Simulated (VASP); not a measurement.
# Mg2Cd3Te5 (P1) in VASP: single point with PBE

Aim: the single point of Mg2Cd3Te5 with PBE.

Everything below comes from runs of VASP 6.6.1. Logs are shortened: lines on timing, memory, paths and dates and some standing lists are left out, and cuts for length are marked.

### Step 1. The cell of the first run

The typed cell holds 10 atoms: a = 4.676 Å, b = 4.675 Å, c = 16.601 Å, α = 98.09°, β = 98.09°, γ = 89.98°.

### Step 2. Single point, PBE

INCAR reads:

```
SYSTEM = Mg2Cd3Te5
ALGO = Normal
EDIFF = 1E-7
ENCUT = 520
GGA = PE
ISIF = 2
ISMEAR = 0
LASPH = .True.
LCHARG = .True.
LELF = .True.
LREAL = .False.
LVHAR = .True.
LWAVE = .False.
NBANDS = 46
NELM = 80
PREC = Accurate
SIGMA = 0.1
```

KPOINTS reads:

```
k-points
0
Gamma
  4 4 4
  0 0 0
```

POSCAR reads:

```
Mg2Cd3Te5
1.0
    0.0007298099     -4.6755123656     -0.0005231762
    4.6750197414     -0.0007084574     -0.0002350930
   -2.3364634089      2.3347070987     16.2693809380
Mg Cd Te
2 3 5
Direct
    0.4004909034      0.4005246753      0.8008281137
    0.5989638979      0.5993210968      0.1991740222
    0.8015518119      0.8008063608      0.6016420740
    0.9988691770      0.0000318400      0.9999935242
    0.2002528317      0.1992895138      0.3983892094
    0.3524632869      0.8520067336      0.7037945073
    0.9488616887      0.4489805881      0.8978723461
    0.5500570295      0.0508501263      0.1021412435
    0.1476027259      0.6481798222      0.2961811541
    0.7508866472      0.2500092431      0.4999838055
```

Potentials or basis: VASP PAW PBE potentials, release 64 (Mg, Cd, Te).

Command:

```sh
> cat potpaw_PBE.64/Mg/POTCAR potpaw_PBE.64/Cd/POTCAR potpaw_PBE.64/Te/POTCAR > POTCAR
> mpirun -np 1 vasp_std > vasp.out
```

OUTCAR:

```text
SYSTEM = Mg2Cd3Te5
   EDIFF = 1E-7
   ENCUT = 520
   GGA = PE
   ISIF = 2
   ISMEAR = 0
   LASPH = .True.
   LREAL = .False.
   NELM = 80
   PREC = Accurate

 ion  position               nearest neighbor table
   1  0.400  0.401  0.801-   7 2.82   6 2.82   6 2.82   7 2.82
   2  0.599  0.599  0.199-   9 2.82   8 2.82   8 2.82   9 2.82
   3  0.802  0.801  0.602-  10 2.86  10 2.86   6 2.87   6 2.87
   4  0.999  0.000  1.000-   8 2.87   7 2.87   7 2.87   8 2.87
   5  0.200  0.199  0.398-  10 2.86  10 2.86   9 2.87   9 2.87
   6  0.352  0.852  0.704-   1 2.82   1 2.82   3 2.87   3 2.87
   7  0.949  0.449  0.898-   1 2.82   1 2.82   4 2.87   4 2.87
   8  0.550  0.051  0.102-   2 2.82   2 2.82   4 2.87   4 2.87
   9  0.148  0.648  0.296-   2 2.82   2 2.82   5 2.87   5 2.87
  10  0.751  0.250  0.500-   5 2.86   3 2.86   3 2.86   5 2.86

  LATTYP: Found a base centered monoclinic cell.
 ALAT       =    35.1220588102
 B/A-ratio  =     0.1882238084
 C/A-ratio  =     0.4726740371
 COS(beta)  =    -0.9828300417

  Lattice vectors:

 A1 = (   2.3371932188,  -7.0102194643, -16.2699041142)
 A2 = (   7.0114831503,  -2.3354155561, -16.2696160310)
 A3 = (  -2.3364634089,   2.3347070987,  16.2693809380)

Analysis of symmetry for initial positions (statically):
=====================================================================
 Subroutine PRICEL returns:
 Original cell was already a primitive cell.

 Routine SETGRP: Setting up the symmetry group for a
 base centered monoclinic supercell.

 Subroutine GETGRP returns: Found  1 space group operations
 (whereof  1 operations were pure point group operations)
 out of a pool of  4 trial point group operations.

The static configuration has the point symmetry C_1 .

Analysis of symmetry for dynamics (positions and initial velocities):
=====================================================================
 Subroutine PRICEL returns:
 Original cell was already a primitive cell.

 Routine SETGRP: Setting up the symmetry group for a
 base centered monoclinic supercell.

 Subroutine GETGRP returns: Found  1 space group operations
 (whereof  1 operations were pure point group operations)
 out of a pool of  4 trial point group operations.

The dynamic configuration has the point symmetry C_1 .

 Subroutine INISYM returns: Found  1 space group operations
 (whereof  1 operations are pure point group operations),
 and found     1 'primitive' translations

----------------------------------------------------------------------------------------

                                     Primitive cell

  volume of cell :     355.6097

  direct lattice vectors                    reciprocal lattice vectors
     0.000729810 -4.675512366 -0.000523176    -0.000030869 -0.213883741  0.030688553
     4.675019741 -0.000708457 -0.000235093     0.213904389  0.000029952  0.030714743
    -2.336463409  2.334707099 16.269380938     0.000003090 -0.000006877  0.061466584

  length of vectors
     4.675512452  4.675019801 16.601285330     0.216074161  0.216098320  0.061466585

  position of ions in fractional coordinates (direct lattice)
     0.400490903  0.400524675  0.800828114
     0.598963898  0.599321097  0.199174022
     0.801551812  0.800806361  0.601642074
     0.998869177  0.000031840  0.999993524
     0.200252832  0.199289514  0.398389209
     0.352463287  0.852006734  0.703794507
     0.948861689  0.448980588  0.897872346
     0.550057030  0.050850126  0.102141244
     0.147602726  0.648179822  0.296181154
     0.750886647  0.250009243  0.499983806

  ion indices of the primitive-cell ions
   primitive index   ion index
                 1           1
                 2           2
                 3           3
                 4           4
                 5           5
                 6           6
                 7           7
                 8           8
                 9           9
                10          10

----------------------------------------------------------------------------------------

 KPOINTS: k-points

Automatic generation of k-mesh.
 Grid dimensions read from file:
 generate k-points for:    4    4    4

 Generating k-lattice:

  Cartesian coordinates                     Fractional coordinates (reciprocal lattice)
    -0.000007717 -0.053470935  0.007672138     0.250000000  0.000000000  0.000000000
     0.053476097  0.000007488  0.007678686    -0.000000000  0.250000000  0.000000000
     0.000000772 -0.000001719  0.015366646     0.000000000  0.000000000  0.250000000

  Length of vectors
     0.054018540  0.054024580  0.015366646

  Shift w.r.t. Gamma in fractional coordinates (k-lattice)
     0.000000000  0.000000000  0.000000000

 Subroutine IBZKPT returns following result:
 ===========================================

 Found     36 irreducible k-points:

 Following reciprocal coordinates:
            Coordinates               Weight
  0.000000  0.000000  0.000000      1.000000
  0.250000  0.000000  0.000000      2.000000
 -0.250000 -0.000000  0.250000      2.000000
  0.500000  0.000000  0.000000      1.000000
  0.500000  0.000000  0.500000      1.000000
 -0.000000  0.250000  0.000000      2.000000
[... 16 lines left out ...]
  0.000000 -0.250000  0.500000      2.000000
  0.250000  0.250000  0.250000      2.000000
 [... further k-points ...]
   k-points           NKPTS =     36   k-points in BZ     NKDIM =     36   number of bands    NBANDS=     46
   number of dos      NEDOS =    301   number of ions     NIONS =     10
   total plane-waves  NPLWV = 163296
   dimension x,y,z NGX =    36 NGY =   36 NGZ =  126
   dimension x,y,z NGXF=    72 NGYF=   72 NGZF=  252
   ions per type =               2   3   5
   NGX,Y,Z   is equivalent  to a cutoff of  12.80, 12.80, 12.62 a.u.
   NGXF,Y,Z  is equivalent  to a cutoff of  25.60, 25.60, 25.24 a.u.
 SYSTEM =  Mg2Cd3Te5
   PREC   = accura    normal or accurate (medium, high low for compatibility)
   ISTART =      0    job   : 0-new  1-cont  2-samecut
   ICHARG =      2    charge: 1-file 2-atom 10-const
   ISPIN  =      1    spin polarized calculation?
   LNONCOLLINEAR =      F non collinear calculations
   LSORBIT =      F    spin-orbit coupling
   LASPH  =      T    aspherical Exc in radial PAW
   ENCUT  =  520.0 eV  38.22 Ry    6.18 a.u.   8.69  8.69 30.87*2*pi/ulx,y,z
   NELM   =     80;   NELMIN=  2; NELMDL= -5     # of ELM steps
   EDIFF  = 0.1E-06   stopping-criterion for ELM
   LREAL  =      F    real-space projection
   EDIFFG = 0.1E-05   stopping-criterion for IOM
   NSW    =      0    number of steps for IOM
   IBRION =     -1    ionic relax: 0-MD 1-quasi-New 2-CG
   NFREE  =      0    steps in history (QN), initial steepest desc. (CG)
   ISIF   =      2    stress and relaxation
   ISYM   =      2    0-nonsym 1-usesym 2-fastsym
   POTIM  = 0.5000    time-step for ionic-motion
   TEBEG  =    0.0;   TEEND  =   0.0 temperature during run
   PSTRESS=    0.0 pullay stress
   NELECT =      70.0000    total number of electrons
   NUPDOWN=      -1.0000    fix difference up-down
   EMIN   =  10.00;   EMAX   =-10.00  energy-range for DOS
   EFERMI =   0.00;   METHOD = LEGACY
   ISMEAR =     0;   SIGMA  =   0.10  broadening in eV -4-tet -1-fermi 0-gaus
   EFERMI_NEDOS =   21; number of points for ismear=-14 and -15
   IALGO  =     38    algorithm
   IMIX   =      4    mixing-type and parameters
     AMIX     =   0.40;   BMIX     =  1.00
     AMIX_MAG =   1.60;   BMIX_MAG =  1.00
  volume/ion in A,a.u.               =      35.56       239.98
  Fermi-wavevector in a.u.,A,eV,Ry     =   0.952320  1.799624 12.339310  0.906914
  Thomas-Fermi vector in A             =   2.080872
   LORBIT       =      0    0 simple, 1 ext, 2 COOP (PROOUT), +10 PAW based schemes
   GGA     = PE    functional components
   LHFCALC =     F    Hartree Fock is set to
   AEXX    =    0.0000 exact exchange contribution
   IVDW    =     0    specifies the selected vdW correction
   LEPSILON=     F    determine dielectric tensor
   LRPA    =     F    only Hartree local field effects (RPA)
 non-spin polarized calculation
 Gauss-broadening in eV      SIGMA  =   0.10
  energy-cutoff  :      520.00
  volume of cell :      355.61
 maximum number of plane-waves:      9642
 NGX is ok and might be reduce to    36

 number of electron      69.9999999 magnetization

 Free energy of the ion-electron system (eV)
  ---------------------------------------------------
  ext. energy  EPLUGINS =         0.00000000
  ---------------------------------------------------
  free energy    TOTEN  =       -27.15611777 eV

  energy without entropy =      -27.15611777  energy(sigma->0) =      -27.15611777

 E-fermi :   2.2510     XC(G=0):  -8.0920

 val. band max:        1.7750734786   @ k =   0.0000   0.0000   0.0000
 cond. band min:       2.9702033429   @ k =   0.0000   0.0000   0.0000
 fundamental gap:      1.1951298643
 Fermi energy:         2.2510433479

 k-point     1 :       0.0000    0.0000    0.0000
  band No.  band energies     occupation
      1      -8.7856      2.00000
      2      -8.6111      2.00000
      3      -8.5869      2.00000
      4      -8.2859      2.00000
      5      -8.2176      2.00000
      6      -6.1004      2.00000
[... 38 lines left out ...]
     45       6.7026      0.00000
     46       6.7125      0.00000

 k-point     2 :       0.2500    0.0000    0.0000
  band No.  band energies     occupation
      1      -8.6555      2.00000
      2      -8.5334      2.00000
      3      -8.4738      2.00000
      4      -8.2766      2.00000
      5      -8.2171      2.00000
      6      -6.0903      2.00000
[... 38 lines left out ...]
     45       6.9889      0.00000
     46       6.9947      0.00000

 k-point     3 :      -0.2500   -0.0000    0.2500
  band No.  band energies     occupation
      1      -8.6555      2.00000
      2      -8.5334      2.00000
      3      -8.4738      2.00000
      4      -8.2767      2.00000
      5      -8.2171      2.00000
      6      -6.0903      2.00000
[... 38 lines left out ...]
     45       6.9889      0.00000
     46       6.9956      0.00000

 k-point     4 :       0.5000    0.0000    0.0000
  band No.  band energies     occupation
      1      -8.5244      2.00000
      2      -8.3440      2.00000
      3      -8.3432      2.00000
      4      -8.3056      2.00000
      5      -8.2982      2.00000
      6      -6.0742      2.00000
[... 920 lines left out ...]
     45       7.0147      0.00000
     46       7.1110      0.00000

 k-point    23 :       0.0000   -0.2500    0.5000
  band No.  band energies     occupation
      1      -8.6475      2.00000
      2      -8.5637      2.00000
      3      -8.4411      2.00000
      4      -8.2947      2.00000
      5      -8.2092      2.00000
      6      -6.0905      2.00000
[... 38 lines left out ...]
     45       7.0147      0.00000
     46       7.1110      0.00000

 k-point    24 :       0.2500    0.2500    0.2500
  band No.  band energies     occupation
      1      -8.5578      2.00000
      2      -8.4523      2.00000
      3      -8.3697      2.00000
      4      -8.2565      2.00000
      5      -8.1960      2.00000
      6      -6.0619      2.00000
[... 38 lines left out ...]
     45       7.1538      0.00000
     46       7.3030      0.00000

 [... further k-points ...]

------------------------ aborting loop because EDIFF is reached ----------------------------------------

  FORCE on cell =-STRESS in cart. coord.  units (eV):
  Direction    XX          YY          ZZ          XY          YZ          ZX
  --------------------------------------------------------------------------------------
  -------------------------------------------------------------------------------------
  Total        0.1130210      0.1069197      0.1267249      0.0057424      0.0019353     -0.0002408
  in kB        0.5092091      0.4817202      0.5709513      0.0258722      0.0087193     -0.0010849
  external PRESSURE =       0.5206269 kB  Pullay stress =       0.0000000 kB

 VOLUME and BASIS-vectors are now :
 -----------------------------------------------------------------------------
  energy-cutoff  :      520.00
  volume of cell :      355.61
      direct lattice vectors                 reciprocal lattice vectors
     0.000729810 -4.675512366 -0.000523176    -0.000030869 -0.213883741  0.030688553
     4.675019741 -0.000708457 -0.000235093     0.213904389  0.000029952  0.030714743
    -2.336463409  2.334707099 16.269380938     0.000003090 -0.000006877  0.061466584

 POSITION                                       TOTAL-FORCE (eV/Angst)
 -----------------------------------------------------------------------------------
      0.00165     -0.00308     13.02867        -0.000247      0.000552      0.002189
      2.33691     -2.33587      3.23998         0.000736     -0.001271     -0.001294
      2.33866     -2.34357      9.78774         0.000102      0.002039     -0.000829
     -2.33557     -2.33553     16.26875        -0.000149     -0.001814      0.002048
      0.00101     -0.00630      6.48139         0.000424      0.002206     -0.003138
      2.33902     -0.00540     11.44992        -0.000202     -0.000104      0.014876
      0.00184     -2.34046     14.60723        -0.000249     -0.000050     -0.018524
     -0.00052     -2.33336      1.66148         0.000535     -0.001808      0.015248
      2.33834      0.00092      4.81845        -0.000801     -0.001155     -0.012665
      0.00115     -2.34364      8.13398        -0.000149      0.001404      0.002089
 -----------------------------------------------------------------------------------
    total drift:                                0.000027      0.000412     -0.000114

  FREE ENERGIE OF THE ION-ELECTRON SYSTEM (eV)
  ---------------------------------------------------
  free  energy   TOTEN  =       -27.1561177651 eV

  energy  without entropy=      -27.1561177651  energy(sigma->0) =      -27.15611777
```

Run time: 12 min. Hardware: 1 thread of Intel Xeon (Emerald Rapids), shared host; peak memory 0.74 GiB.

What came out:

- Free energy: -27.1561 eV
- Pressure: 0.1 GPa
- Largest force: 0.019 eV/Å
- Band gap on the k mesh: 1.20 eV

Forces on the atoms (eV/Å):
```
Mg   0.000  0.001  0.002
Mg   0.001 -0.001 -0.001
Cd   0.000  0.002 -0.001
Cd   0.000 -0.002  0.002
Cd   0.000  0.002 -0.003
Te   0.000  0.000  0.015
Te   0.000  0.000 -0.019
Te   0.001 -0.002  0.015
Te  -0.001 -0.001 -0.013
Te   0.000  0.001  0.002
```

Caveat: spin-orbit coupling is left out, which moves the levels of the heavy elements.
